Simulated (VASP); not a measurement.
# Yb (Im-3m) in VASP: single point with PBEsol

Aim: the single point of Yb with PBEsol.

Everything below comes from runs of VASP 6.6.1. Logs are shortened: lines on timing, memory, paths and dates and some standing lists are left out, and cuts for length are marked.

### Step 1. The cell of the first run

It takes space group Im-3m (No. 229, cubic). The conventional cell has a = 4.303 Å, b = 4.303 Å, c = 4.303 Å, α = 90.00°, β = 90.00°, γ = 90.00°. Yb (site symmetry m-3m) has 14 Yb at 3.73 to 4.30 Å within 4.9 Å.

This isn't the form of Yb at room conditions, which is fcc.

### Step 2. Single point, PBEsol

File INCAR:

```
SYSTEM = Yb
ALGO = Normal
EDIFF = 1E-6
ENCUT = 600
GGA = PS
GGA_COMPAT = .FALSE.
ISIF = 2
ISMEAR = 0
LASPH = .TRUE.
LCHARG = .FALSE.
LMAXMIX = 6
LREAL = .FALSE.
LWAVE = .FALSE.
NBANDS = 18
NELM = 200
PREC = Accurate
SIGMA = 0.05
```

File KPOINTS:

```
k-points
0
G
  7 7 7
  0 0 0
```

File POSCAR:

```
Yb
1.0
   -2.1514830000      2.1514830000      2.1514830000
    2.1514830000     -2.1514830000      2.1514830000
    2.1514830000      2.1514830000     -2.1514830000
Yb
1
Direct
    0.0000000000      0.0000000000      0.0000000000
```

Potentials or basis: VASP PAW PBE potentials, release 64 (Yb).

On the command line:

```console
> cat potpaw_PBE.64/Yb/POTCAR > POTCAR
> mpirun -np 1 vasp_std > vasp.out
```

OUTCAR:

```text
SYSTEM = Yb
   EDIFF = 1E-6
   ENCUT = 600
   GGA = PS
   ISIF = 2
   ISMEAR = 0
   LASPH = .TRUE.
   LREAL = .FALSE.
   NELM = 200
   PREC = Accurate

 ion  position               nearest neighbor table
   1  0.000  0.000  0.000-

  LATTYP: Found a body centered cubic cell.
 ALAT       =     4.3029660000

  Lattice vectors:

 A1 = (  -2.1514830000,   2.1514830000,   2.1514830000)
 A2 = (   2.1514830000,  -2.1514830000,   2.1514830000)
 A3 = (   2.1514830000,   2.1514830000,  -2.1514830000)

Analysis of symmetry for initial positions (statically):
=====================================================================
 Subroutine PRICEL returns:
 Original cell was already a primitive cell.

 Routine SETGRP: Setting up the symmetry group for a
 body centered cubic supercell.

 Subroutine GETGRP returns: Found 48 space group operations
 (whereof 48 operations were pure point group operations)
 out of a pool of 48 trial point group operations.

The static configuration has the point symmetry O_h .

Analysis of symmetry for dynamics (positions and initial velocities):
=====================================================================
 Subroutine PRICEL returns:
 Original cell was already a primitive cell.

 Routine SETGRP: Setting up the symmetry group for a
 body centered cubic supercell.

 Subroutine GETGRP returns: Found 48 space group operations
 (whereof 48 operations were pure point group operations)
 out of a pool of 48 trial point group operations.

The dynamic configuration has the point symmetry O_h .

 Subroutine INISYM returns: Found 48 space group operations
 (whereof 48 operations are pure point group operations),
 and found     1 'primitive' translations

----------------------------------------------------------------------------------------

                                     Primitive cell

  volume of cell :      39.8358

  direct lattice vectors                    reciprocal lattice vectors
    -2.151483000  2.151483000  2.151483000     0.000000000  0.232397839  0.232397839
     2.151483000 -2.151483000  2.151483000     0.232397839  0.000000000  0.232397839
     2.151483000  2.151483000 -2.151483000     0.232397839  0.232397839  0.000000000

  length of vectors
     3.726477868  3.726477868  3.726477868     0.328660176  0.328660176  0.328660176

  position of ions in fractional coordinates (direct lattice)
     0.000000000  0.000000000  0.000000000

  ion indices of the primitive-cell ions
   primitive index   ion index
                 1           1

----------------------------------------------------------------------------------------

 KPOINTS: k-points

Automatic generation of k-mesh.
 Grid dimensions read from file:
 generate k-points for:    7    7    7

 Generating k-lattice:

  Cartesian coordinates                     Fractional coordinates (reciprocal lattice)
     0.000000000  0.033199691  0.033199691     0.142857143  0.000000000  0.000000000
     0.033199691  0.000000000  0.033199691     0.000000000  0.142857143  0.000000000
     0.033199691  0.033199691  0.000000000     0.000000000  0.000000000  0.142857143

  Length of vectors
     0.046951454  0.046951454  0.046951454

  Shift w.r.t. Gamma in fractional coordinates (k-lattice)
     0.000000000  0.000000000  0.000000000

 Subroutine IBZKPT returns following result:
 ===========================================

 Found     20 irreducible k-points:

 Following reciprocal coordinates:
            Coordinates               Weight
  0.000000  0.000000  0.000000      1.000000
  0.142857  0.000000  0.000000     12.000000
  0.285714  0.000000  0.000000     12.000000
  0.428571  0.000000  0.000000     12.000000
  0.142857  0.142857  0.000000     24.000000
  0.285714  0.142857  0.000000     48.000000
[... 12 lines left out ...]
 -0.428571 -0.428571  0.285714      8.000000
 -0.428571  0.428571  0.428571      6.000000
   k-points           NKPTS =     20   k-points in BZ     NKDIM =     20   number of bands    NBANDS=     18
   number of dos      NEDOS =    301   number of ions     NIONS =      1
   total plane-waves  NPLWV =  27000
   dimension x,y,z NGX =    30 NGY =   30 NGZ =   30
   dimension x,y,z NGXF=    60 NGYF=   60 NGZF=   60
   ions per type =               1
   NGX,Y,Z   is equivalent  to a cutoff of  13.38, 13.38, 13.38 a.u.
   NGXF,Y,Z  is equivalent  to a cutoff of  26.77, 26.77, 26.77 a.u.
 SYSTEM =  Yb
   PREC   = accura    normal or accurate (medium, high low for compatibility)
   ISTART =      0    job   : 0-new  1-cont  2-samecut
   ICHARG =      2    charge: 1-file 2-atom 10-const
   ISPIN  =      1    spin polarized calculation?
   LNONCOLLINEAR =      F non collinear calculations
   LSORBIT =      F    spin-orbit coupling
   LASPH  =      T    aspherical Exc in radial PAW
   ENCUT  =  600.0 eV  44.10 Ry    6.64 a.u.   7.44  7.44  7.44*2*pi/ulx,y,z
   NELM   =    200;   NELMIN=  2; NELMDL= -5     # of ELM steps
   EDIFF  = 0.1E-05   stopping-criterion for ELM
   LREAL  =      F    real-space projection
   EDIFFG = 0.1E-04   stopping-criterion for IOM
   NSW    =      0    number of steps for IOM
   IBRION =     -1    ionic relax: 0-MD 1-quasi-New 2-CG
   NFREE  =      0    steps in history (QN), initial steepest desc. (CG)
   ISIF   =      2    stress and relaxation
   ISYM   =      2    0-nonsym 1-usesym 2-fastsym
   POTIM  = 0.5000    time-step for ionic-motion
   TEBEG  =    0.0;   TEEND  =   0.0 temperature during run
   PSTRESS=    0.0 pullay stress
   NELECT =      24.0000    total number of electrons
   NUPDOWN=      -1.0000    fix difference up-down
   EMIN   =  10.00;   EMAX   =-10.00  energy-range for DOS
   EFERMI =   0.00;   METHOD = LEGACY
   ISMEAR =     0;   SIGMA  =   0.05  broadening in eV -4-tet -1-fermi 0-gaus
   EFERMI_NEDOS =   21; number of points for ismear=-14 and -15
   IALGO  =     38    algorithm
   IMIX   =      4    mixing-type and parameters
     AMIX     =   0.40;   BMIX     =  1.00
     AMIX_MAG =   1.60;   BMIX_MAG =  1.00
  volume/ion in A,a.u.               =      39.84       268.83
  Fermi-wavevector in a.u.,A,eV,Ry     =   1.382677  2.612880 26.011550  1.911795
  Thomas-Fermi vector in A             =   2.507346
   LORBIT       =      0    0 simple, 1 ext, 2 COOP (PROOUT), +10 PAW based schemes
   GGA     = PS    functional components
   LHFCALC =     F    Hartree Fock is set to
   AEXX    =    0.0000 exact exchange contribution
   IVDW    =     0    specifies the selected vdW correction
   LEPSILON=     F    determine dielectric tensor
   LRPA    =     F    only Hartree local field effects (RPA)
 non-spin polarized calculation
 Gauss-broadening in eV      SIGMA  =   0.05
  energy-cutoff  :      600.00
  volume of cell :       39.84
 maximum number of plane-waves:      1350
 NGX is ok and might be reduce to    30

 number of electron      24.0000008 magnetization

 Free energy of the ion-electron system (eV)
  ---------------------------------------------------
  ext. energy  EPLUGINS =         0.00000000
  ---------------------------------------------------
  free energy    TOTEN  =        -3.83038003 eV

  energy without entropy =       -3.82901838  energy(sigma->0) =       -3.82969920

 E-fermi :   1.1347     XC(G=0):  -9.1125

 val. band max:        1.1217052284   @ k =  -0.4286  -0.4286   0.2857
 cond. band min:       1.2829532203   @ k =  -0.4286  -0.4286   0.1429
 fundamental gap:      0.1612479919
 Fermi energy:         1.1347440663

 k-point     1 :       0.0000    0.0000    0.0000
  band No.  band energies     occupation
      1     -50.6453      2.00000
      2     -22.8811      2.00000
      3     -22.8811      2.00000
      4     -22.8811      2.00000
      5      -3.7906      2.00000
      6       0.7734      2.00000
[... 10 lines left out ...]
     17       5.6634      0.00000
     18      11.3911      0.00000

 k-point     2 :       0.1429    0.0000    0.0000
  band No.  band energies     occupation
      1     -50.6433      2.00000
      2     -22.9281      2.00000
      3     -22.8967      2.00000
      4     -22.8810      2.00000
      5      -3.3451      2.00000
      6       0.7759      2.00000
[... 10 lines left out ...]
     17       5.6720      0.00000
     18      11.7162      0.00000

 k-point     3 :       0.2857    0.0000    0.0000
  band No.  band energies     occupation
      1     -50.6385      2.00000
      2     -23.0313      2.00000
      3     -22.9316      2.00000
      4     -22.8809      2.00000
      5      -2.1448      2.00000
      6       0.7819      2.00000
[... 10 lines left out ...]
     17       5.8372      0.00000
     18      10.3730      0.00000

 k-point     4 :       0.4286    0.0000    0.0000
  band No.  band energies     occupation
      1     -50.6348      2.00000
      2     -23.1119      2.00000
      3     -22.9593      2.00000
      4     -22.8808      2.00000
      5      -0.7415      2.00000
      6       0.7783      2.00000
[... 10 lines left out ...]
     17       7.4287      0.00000
     18       8.4803      0.00000

 k-point     5 :       0.1429    0.1429    0.0000
  band No.  band energies     occupation
      1     -50.6399      2.00000
      2     -22.9989      2.00000
      3     -22.9151      2.00000
      4     -22.8921      2.00000
      5      -2.5126      2.00000
      6       0.7759      2.00000
[... 10 lines left out ...]
     17       5.9847      0.00000
     18      10.7950      0.00000

 k-point     6 :       0.2857    0.1429    0.0000
  band No.  band energies     occupation
      1     -50.6356      2.00000
      2     -23.0759      2.00000
      3     -22.9567      2.00000
      4     -22.8961      2.00000
      5      -1.1087      2.00000
      6       0.7789      2.00000
[... 223 lines left out ...]
 k-point    17 :      -0.2857    0.2857    0.2857
  band No.  band energies     occupation
      1     -50.6326      2.00000
      2     -23.0251      2.00000
      3     -22.9863      2.00000
      4     -22.9863      2.00000
      5      -0.7143      2.00000
      6       0.7548      2.00000
[... 10 lines left out ...]
     17       5.7450      0.00000
     18      10.0554      0.00000

 k-point    18 :      -0.4286    0.4286    0.2857
  band No.  band energies     occupation
      1     -50.6293      2.00000
      2     -23.0740      2.00000
      3     -23.0163      2.00000
      4     -22.9906      2.00000
      5       0.4488      2.00000
      6       0.7598      2.00000
[... 10 lines left out ...]
     17       7.0658      0.00000
     18       8.5994      0.00000

 k-point    19 :      -0.4286   -0.4286    0.2857
  band No.  band energies     occupation
      1     -50.6277      2.00000
      2     -23.0596      2.00000
      3     -23.0596      2.00000
      4     -22.9985      2.00000
      5       0.7730      2.00000
      6       0.7730      2.00000
[... 10 lines left out ...]
     17       7.3026      0.00000
     18       8.2582      0.00000

 k-point    20 :      -0.4286    0.4286    0.4286
  band No.  band energies     occupation
      1     -50.6262      2.00000
      2     -23.0552      2.00000
      3     -23.0476      2.00000
      4     -23.0476      2.00000
      5       0.7718      2.00000
      6       0.7798      2.00000
[... 10 lines left out ...]
     17       7.1433      0.00000
     18       8.2528      0.00000

------------------------ aborting loop because EDIFF is reached ----------------------------------------

  FORCE on cell =-STRESS in cart. coord.  units (eV):
  Direction    XX          YY          ZZ          XY          YZ          ZX
  --------------------------------------------------------------------------------------
  -------------------------------------------------------------------------------------
  Total       -0.6397292     -0.6397292     -0.6397292     -0.0000000      0.0000000     -0.0000000
  in kB      -25.7295990    -25.7295990    -25.7295990     -0.0000000      0.0000000     -0.0000000
  external PRESSURE =     -25.7295990 kB  Pullay stress =       0.0000000 kB

 VOLUME and BASIS-vectors are now :
 -----------------------------------------------------------------------------
  energy-cutoff  :      600.00
  volume of cell :       39.84
      direct lattice vectors                 reciprocal lattice vectors
    -2.151483000  2.151483000  2.151483000     0.000000000  0.232397839  0.232397839
     2.151483000 -2.151483000  2.151483000     0.232397839  0.000000000  0.232397839
     2.151483000  2.151483000 -2.151483000     0.232397839  0.232397839  0.000000000

 POSITION                                       TOTAL-FORCE (eV/Angst)
 -----------------------------------------------------------------------------------
      0.00000      0.00000      0.00000        -0.000000      0.000000     -0.000000
 -----------------------------------------------------------------------------------
    total drift:                               -0.000000     -0.000000      0.000000

  FREE ENERGIE OF THE ION-ELECTRON SYSTEM (eV)
  ---------------------------------------------------
  free  energy   TOTEN  =        -3.8303800270 eV

  energy  without entropy=       -3.8290183783  energy(sigma->0) =       -3.82969920
```

Wall time 36 s (1 thread of Intel Xeon 8481C, shared host); peak memory 0.19 GiB.

Results:

```
Free energy            : -3.8304 eV
Pressure               : -2.6 GPa
Band gap on the k mesh : zero (bands 12 and 13 overlap by 0.29 eV)
```

Levels at points of the mesh, in eV from the Fermi level:
| k point | band 10 | band 11 | band 12 | band 13 | band 14 | band 15 |
| --- | --- | --- | --- | --- | --- | --- |
| (0.00, 0.00, 0.00) | -0.25 | -0.25 | -0.23 | 2.78 | 2.78 | 2.78 |

Caveat: the PAW data sets were made with another functional, which shifts forces and pressure a little; spin-orbit coupling is left out, which moves the levels of the heavy elements. Spin polarisation is off, so any magnetic state and its effect on volume and gap are missing.

The gap in the log of VASP goes by the Fermi energy; the results here count the filled bands.